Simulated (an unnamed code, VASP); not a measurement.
Two plane-wave programs on WS2

```
CELL_PARAMETERS angstrom
3.18031 0.00000 0.00000
-1.59016 2.75423 0.00000
0.00000 0.00000 30.83257
ATOMIC_POSITIONS crystal
W 0.33333 0.66667 0.29190
S 0.66667 0.33333 0.34248
S 0.66667 0.33333 0.24132
```

Alike in both runs: task single point; functional HSE06; k mesh 6 × 6 × 1; no spin polarisation.

|  | VASP | unnamed code |
| --- | --- | --- |
| version | VASP 6.6.1 | unnamed code |
| potentials or method | VASP PAW PBE potentials, release 64 (W_sv, S) | plane waves, PAW |
| plane-wave cutoff (eV) | 520 | 420 |
| occupations | gaussian, width 0.01 eV | fixed |
| valence electrons in the cell | 26 | 26 |

|  | VASP | unnamed code | unnamed code less VASP |
| --- | --- | --- | --- |
| gap on the k mesh at the Fermi level (eV) | 2.29 | 2.29 | +0.003 |
| rms of the force components (eV/Å) | 0.121 | 0.094 | -0.0263 |

Atom by atom the forces differ by 0.026 eV/Å (rms over components). The unnamed code's warnings: stress exchange threshold loose, stress scf threshold loose.

Spin-orbit coupling is off throughout.

How long it took:

- unnamed code: 53 s of wall time on 4 threads of an Arm Neoverse V2, started by `dft run input.yaml --threads 4 --pin off --max-ram 5529MiB --backend cpu --events-out ev --progress --plain --runs-dir out`.

Each time is that of a single run on a host shared with other jobs, which can slow it. A time includes anything else that the run computed. The unnamed code was a development build.
